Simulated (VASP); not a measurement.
# V (Fm-3m) in VASP: further runs

V is run at these levels: PBE; tasks: single point.

All numbers are computed with VASP 6.6.1; they aren't measurements. Logs are shortened: lines on timing, memory, paths and dates and some standing lists are left out, and cuts for length are marked.

## (1) The cell of the first run

It takes space group Fm-3m (No. 225, cubic). The conventional cell has a = 3.752 Å, b = 3.752 Å, c = 3.752 Å, α = 90.00°, β = 90.00°, γ = 90.00°. V (site symmetry m-3m) has 12 V at 2.65 Å within 3.5 Å.

## (2) Single point, PBE, collinear spin, ferromagnetic start (volume scaled by 0.95)

Contents of INCAR:

```
PREC = Accurate
ENCUT = 520
EDIFF = 1E-6
ISMEAR = -1
SIGMA = 0.05
LREAL = False
LASPH = True
NELM = 150
ALGO = Normal
ISIF = 2
LWAVE = False
LCHARG = False
ISPIN = 2
MAGMOM = 1.5
LORBIT = 11
LMAXMIX = 4
GGA = PE
NBANDS = 16
```

Contents of KPOINTS:

```
regular mesh
0
Gamma
  19 19 19
```

Contents of POSCAR:

```
V
1.0
    0.0000000000      1.8759382356      1.8759382356
    1.8759382356      0.0000000000      1.8759382356
    1.8759382356      1.8759382356      0.0000000000
V
1
Direct
    0.0000000000      0.0000000000      0.0000000000
```

Potentials or basis: VASP PAW PBE potentials, release 64 (V_sv).

Run with:

```
$ cat potpaw_PBE.64/V_sv/POTCAR > POTCAR
$ mpirun -np 1 vasp_std > vasp.out
```

OUTCAR:

```text
PREC = Accurate
   ENCUT = 520
   EDIFF = 1E-6
   ISMEAR = -1
   LREAL = False
   LASPH = True
   NELM = 150
   ISIF = 2
   ISPIN = 2
   LORBIT = 11
   GGA = PE

 ion  position               nearest neighbor table
   1  0.000  0.000  0.000-

  LATTYP: Found a face centered cubic cell.
 ALAT       =     3.7518764712

  Lattice vectors:

 A1 = (   0.0000000000,   1.8759382356,   1.8759382356)
 A2 = (   1.8759382356,   0.0000000000,   1.8759382356)
 A3 = (   1.8759382356,   1.8759382356,   0.0000000000)

Analysis of symmetry for initial positions (statically):
=====================================================================
 Subroutine PRICEL returns:
 Original cell was already a primitive cell.

 Routine SETGRP: Setting up the symmetry group for a
 face centered cubic supercell.

 Subroutine GETGRP returns: Found 48 space group operations
 (whereof 48 operations were pure point group operations)
 out of a pool of 48 trial point group operations.

The static configuration has the point symmetry O_h .

Analysis of symmetry for dynamics (positions and initial velocities):
=====================================================================
 Subroutine PRICEL returns:
 Original cell was already a primitive cell.

 Routine SETGRP: Setting up the symmetry group for a
 face centered cubic supercell.

 Subroutine GETGRP returns: Found 48 space group operations
 (whereof 48 operations were pure point group operations)
 out of a pool of 48 trial point group operations.

The dynamic configuration has the point symmetry O_h .

Analysis of structural, dynamic, and magnetic symmetry:
=====================================================================
 Subroutine PRICEL returns:
 Original cell was already a primitive cell.

 Routine SETGRP: Setting up the symmetry group for a
 face centered cubic supercell.

 Subroutine GETGRP returns: Found 48 space group operations
 (whereof 48 operations were pure point group operations)
 out of a pool of 48 trial point group operations.

The overall configuration has the point symmetry O_h .

 Subroutine INISYM returns: Found 48 space group operations
 (whereof 48 operations are pure point group operations),
 and found     1 'primitive' translations

----------------------------------------------------------------------------------------

                                     Primitive cell

  volume of cell :      13.2034

  direct lattice vectors                    reciprocal lattice vectors
     0.000000000  1.875938236  1.875938236    -0.266533295  0.266533295  0.266533295
     1.875938236  0.000000000  1.875938236     0.266533295 -0.266533295  0.266533295
     1.875938236  1.875938236  0.000000000     0.266533295  0.266533295 -0.266533295

  length of vectors
     2.652977295  2.652977295  2.652977295     0.461649210  0.461649210  0.461649210

  position of ions in fractional coordinates (direct lattice)
     0.000000000  0.000000000  0.000000000

  ion indices of the primitive-cell ions
   primitive index   ion index
                 1           1

----------------------------------------------------------------------------------------

 KPOINTS: regular mesh

Automatic generation of k-mesh.
 Grid dimensions read from file:
 generate k-points for:   19   19   19

 Generating k-lattice:

  Cartesian coordinates                     Fractional coordinates (reciprocal lattice)
    -0.014028068  0.014028068  0.014028068     0.052631579  0.000000000  0.000000000
     0.014028068 -0.014028068  0.014028068     0.000000000  0.052631579  0.000000000
     0.014028068  0.014028068 -0.014028068     0.000000000  0.000000000  0.052631579

  Length of vectors
     0.024297327  0.024297327  0.024297327

  Shift w.r.t. Gamma in fractional coordinates (k-lattice)
     0.000000000  0.000000000  0.000000000

 Subroutine IBZKPT returns following result:
 ===========================================

 Found    220 irreducible k-points:

 Following reciprocal coordinates:
            Coordinates               Weight
  0.000000  0.000000  0.000000      1.000000
  0.052632  0.000000  0.000000      8.000000
  0.105263  0.000000  0.000000      8.000000
  0.157895  0.000000  0.000000      8.000000
  0.210526  0.000000  0.000000      8.000000
  0.263158  0.000000  0.000000      8.000000
[... 16 lines left out ...]
 -0.315789  0.052632  0.000000     24.000000
 -0.263158  0.052632  0.000000     24.000000
 [... further k-points ...]
   k-points           NKPTS =    220   k-points in BZ     NKDIM =    220   number of bands    NBANDS=     16
   number of dos      NEDOS =    301   number of ions     NIONS =      1
   total plane-waves  NPLWV =   8000
   dimension x,y,z NGX =    20 NGY =   20 NGZ =   20
   dimension x,y,z NGXF=    40 NGYF=   40 NGZF=   40
   ions per type =               1
   NGX,Y,Z   is equivalent  to a cutoff of  12.53, 12.53, 12.53 a.u.
   NGXF,Y,Z  is equivalent  to a cutoff of  25.07, 25.07, 25.07 a.u.
 SYSTEM =  unknown system
   PREC   = accura    normal or accurate (medium, high low for compatibility)
   ISTART =      0    job   : 0-new  1-cont  2-samecut
   ICHARG =      2    charge: 1-file 2-atom 10-const
   ISPIN  =      2    spin polarized calculation?
   LNONCOLLINEAR =      F non collinear calculations
   LSORBIT =      F    spin-orbit coupling
   LASPH  =      T    aspherical Exc in radial PAW
   ENCUT  =  520.0 eV  38.22 Ry    6.18 a.u.   4.93  4.93  4.93*2*pi/ulx,y,z
   NELM   =    150;   NELMIN=  2; NELMDL= -5     # of ELM steps
   EDIFF  = 0.1E-05   stopping-criterion for ELM
   LREAL  =      F    real-space projection
   EDIFFG = 0.1E-04   stopping-criterion for IOM
   NSW    =      0    number of steps for IOM
   IBRION =     -1    ionic relax: 0-MD 1-quasi-New 2-CG
   NFREE  =      0    steps in history (QN), initial steepest desc. (CG)
   ISIF   =      2    stress and relaxation
   ISYM   =      2    0-nonsym 1-usesym 2-fastsym
   POTIM  = 0.5000    time-step for ionic-motion
   TEBEG  =    0.0;   TEEND  =   0.0 temperature during run
   PSTRESS=    0.0 pullay stress
   NELECT =      13.0000    total number of electrons
   NUPDOWN=      -1.0000    fix difference up-down
   EMIN   =  10.00;   EMAX   =-10.00  energy-range for DOS
   EFERMI =   0.00;   METHOD = LEGACY
   ISMEAR =    -1;   SIGMA  =   0.05  broadening in eV -4-tet -1-fermi 0-gaus
   EFERMI_NEDOS =   21; number of points for ismear=-14 and -15
   IALGO  =     38    algorithm
   IMIX   =      4    mixing-type and parameters
     AMIX     =   0.40;   BMIX     =  1.00
     AMIX_MAG =   1.60;   BMIX_MAG =  1.00
  volume/ion in A,a.u.               =      13.20        89.10
  Fermi-wavevector in a.u.,A,eV,Ry     =   1.628649  3.077700 36.089407  2.652497
  Thomas-Fermi vector in A             =   2.721245
   LORBIT       =     11    0 simple, 1 ext, 2 COOP (PROOUT), +10 PAW based schemes
   GGA     = PE    functional components
   LHFCALC =     F    Hartree Fock is set to
   AEXX    =    0.0000 exact exchange contribution
   IVDW    =     0    specifies the selected vdW correction
   LEPSILON=     F    determine dielectric tensor
   LRPA    =     F    only Hartree local field effects (RPA)
 spin polarized calculation
  energy-cutoff  :      520.00
  volume of cell :       13.20
 maximum number of plane-waves:       366
   NGX =  9   NGY =  9   NGZ =  9

 number of electron      13.0000009 magnetization      -0.0044015

 number of electron      13.0000009 magnetization       0.0011146

 Free energy of the ion-electron system (eV)
  ---------------------------------------------------
  ext. energy  EPLUGINS =         0.00000000
  ---------------------------------------------------
  free energy    TOTEN  =        -8.73457204 eV

  energy without entropy =       -8.72100312  energy(sigma->0) =       -8.72778758

 E-fermi :  10.2924     XC(G=0): -13.0158

 val. band max:       10.2837909192   @ k =  -0.0526   0.0526   0.0000
 cond. band min:      10.3003277269   @ k =   0.3684   0.2105   0.1053
 fundamental gap:      0.0165368077
 Fermi energy:        10.2923903480

 spin component 1

 k-point     1 :       0.0000    0.0000    0.0000
  band No.  band energies     occupation
      1     -53.7408      1.00000
      2     -27.0167      1.00000
      3     -27.0167      1.00000
      4     -27.0167      1.00000
      5       3.3323      1.00000
      6      10.4485      0.04220
[... 8 lines left out ...]
     15      38.2276      0.00000
     16      39.5320      0.00000

 k-point     2 :       0.0526    0.0000    0.0000
  band No.  band energies     occupation
      1     -53.7355      1.00000
      2     -27.0436      1.00000
      3     -27.0200      1.00000
      4     -27.0200      1.00000
      5       3.4405      1.00000
      6      10.3884      0.12789
[... 8 lines left out ...]
     15      38.6879      0.00000
     16      39.4962      0.00000

 k-point     3 :       0.1053    0.0000    0.0000
  band No.  band energies     occupation
      1     -53.7200      1.00000
      2     -27.1212      1.00000
      3     -27.0296      1.00000
      4     -27.0296      1.00000
      5       3.7571      1.00000
      6      10.2244      0.79575
[... 8 lines left out ...]
     15      38.3440      0.00000
     16      39.3466      0.00000

 k-point     4 :       0.1579    0.0000    0.0000
  band No.  band energies     occupation
      1     -53.6961      1.00000
      2     -27.2400      1.00000
      3     -27.0443      1.00000
      4     -27.0443      1.00000
      5       4.2568      1.00000
      6      10.0020      0.99700
[... 8 lines left out ...]
     15      37.8423      0.00000
     16      38.9776      0.00000
[... 324 lines left out ...]
 k-point    22 :      -0.3684    0.0526    0.0000
  band No.  band energies     occupation
      1     -53.5632      1.00000
      2     -27.8518      1.00000
      3     -27.1497      1.00000
      4     -27.1181      1.00000
      5       6.7294      1.00000
      6      10.1878      0.89019
[... 8 lines left out ...]
     15      36.5086      0.00000
     16      37.0736      0.00000

 k-point    23 :      -0.3158    0.0526    0.0000
  band No.  band energies     occupation
      1     -53.5886      1.00000
      2     -27.7362      1.00000
      3     -27.1366      1.00000
      4     -27.0999      1.00000
      5       6.4155      1.00000
      6       9.7969      0.99995
[... 8 lines left out ...]
     15      36.2615      0.00000
     16      36.9112      0.00000

 k-point    24 :      -0.2632    0.0526    0.0000
  band No.  band energies     occupation
      1     -53.6192      1.00000
      2     -27.5946      1.00000
      3     -27.1186      1.00000
      4     -27.0797      1.00000
      5       5.8734      1.00000
      6       9.6185      1.00000
[... 8 lines left out ...]
     15      36.5867      0.00000
     16      36.7800      0.00000

 [... further k-points ...]

 spin component 2

 k-point     1 :       0.0000    0.0000    0.0000
  band No.  band energies     occupation
      1     -53.7397      1.00000
      2     -27.0157      1.00000
      3     -27.0157      1.00000
      4     -27.0157      1.00000
      5       3.3328      1.00000
      6      10.4494      0.04147
[... 8 lines left out ...]
     15      38.2283      0.00000
     16      39.5326      0.00000

 k-point     2 :       0.0526    0.0000    0.0000
  band No.  band energies     occupation
      1     -53.7344      1.00000
      2     -27.0426      1.00000
      3     -27.0190      1.00000
      4     -27.0190      1.00000
      5       3.4410      1.00000
      6      10.3893      0.12587
[... 8 lines left out ...]
     15      38.6885      0.00000
     16      39.4968      0.00000

 k-point     3 :       0.1053    0.0000    0.0000
  band No.  band energies     occupation
      1     -53.7189      1.00000
      2     -27.1202      1.00000
      3     -27.0286      1.00000
      4     -27.0286      1.00000
      5       3.7576      1.00000
      6      10.2253      0.79279
[... 8 lines left out ...]
     15      38.3446      0.00000
     16      39.3471      0.00000

 k-point     4 :       0.1579    0.0000    0.0000
  band No.  band energies     occupation
      1     -53.6950      1.00000
      2     -27.2390      1.00000
      3     -27.0433      1.00000
      4     -27.0433      1.00000
      5       4.2573      1.00000
      6      10.0029      0.99695
[... 8 lines left out ...]
     15      37.8429      0.00000
     16      38.9781      0.00000
[... 324 lines left out ...]
 k-point    22 :      -0.3684    0.0526    0.0000
  band No.  band energies     occupation
      1     -53.5621      1.00000
      2     -27.8508      1.00000
      3     -27.1487      1.00000
      4     -27.1171      1.00000
      5       6.7301      1.00000
      6      10.1884      0.88889
[... 8 lines left out ...]
     15      36.5091      0.00000
     16      37.0741      0.00000

 k-point    23 :      -0.3158    0.0526    0.0000
  band No.  band energies     occupation
      1     -53.5875      1.00000
      2     -27.7352      1.00000
      3     -27.1356      1.00000
      4     -27.0989      1.00000
      5       6.4161      1.00000
      6       9.7977      0.99995
[... 8 lines left out ...]
     15      36.2620      0.00000
     16      36.9118      0.00000

 k-point    24 :      -0.2632    0.0526    0.0000
  band No.  band energies     occupation
      1     -53.6181      1.00000
      2     -27.5936      1.00000
      3     -27.1176      1.00000
      4     -27.0787      1.00000
      5       5.8740      1.00000
      6       9.6193      1.00000
[... 8 lines left out ...]
     15      36.5873      0.00000
     16      36.7805      0.00000

 [... further k-points ...]
[... 5 lines left out ...]
  --------------------------------------------------------------------------------------
  -------------------------------------------------------------------------------------
  Total        0.8464433      0.8464433      0.8464433     -0.0000000      0.0000000      0.0000000
  in kB      102.7123931    102.7123931    102.7123931     -0.0000000      0.0000000      0.0000000
  external PRESSURE =     102.7123931 kB  Pullay stress =       0.0000000 kB

 VOLUME and BASIS-vectors are now :
 -----------------------------------------------------------------------------
  energy-cutoff  :      520.00
  volume of cell :       13.20
      direct lattice vectors                 reciprocal lattice vectors
     0.000000000  1.875938236  1.875938236    -0.266533295  0.266533295  0.266533295
     1.875938236  0.000000000  1.875938236     0.266533295 -0.266533295  0.266533295
     1.875938236  1.875938236  0.000000000     0.266533295  0.266533295 -0.266533295

 POSITION                                       TOTAL-FORCE (eV/Angst)
 -----------------------------------------------------------------------------------
      0.00000      0.00000      0.00000         0.000000      0.000000      0.000000
 -----------------------------------------------------------------------------------
    total drift:                                0.000000      0.000000      0.000000

  FREE ENERGIE OF THE ION-ELECTRON SYSTEM (eV)
  ---------------------------------------------------
  free  energy   TOTEN  =        -8.7345720355 eV

  energy  without entropy=       -8.7210031178  energy(sigma->0) =       -8.72778758

 total charge

# of ion       s       p       d       tot
------------------------------------------
    1        2.357   6.242   3.080  11.678

 magnetization (x)

# of ion       s       p       d       tot
------------------------------------------
    1        0.000   0.000   0.001   0.001
```

It took 32 s on 1 thread of Intel Xeon 6975P-C (Granite Rapids), shared host; peak memory 0.18 GiB.

What came out:

```yaml
Free_energy: -8.7346 eV
Pressure: 10.3 GPa
Net_moment: 0.00 μB per cell
Valence_electrons_inside_the_program's_atomic_spheres: V 11.68
```

[end of part 1 of 3]
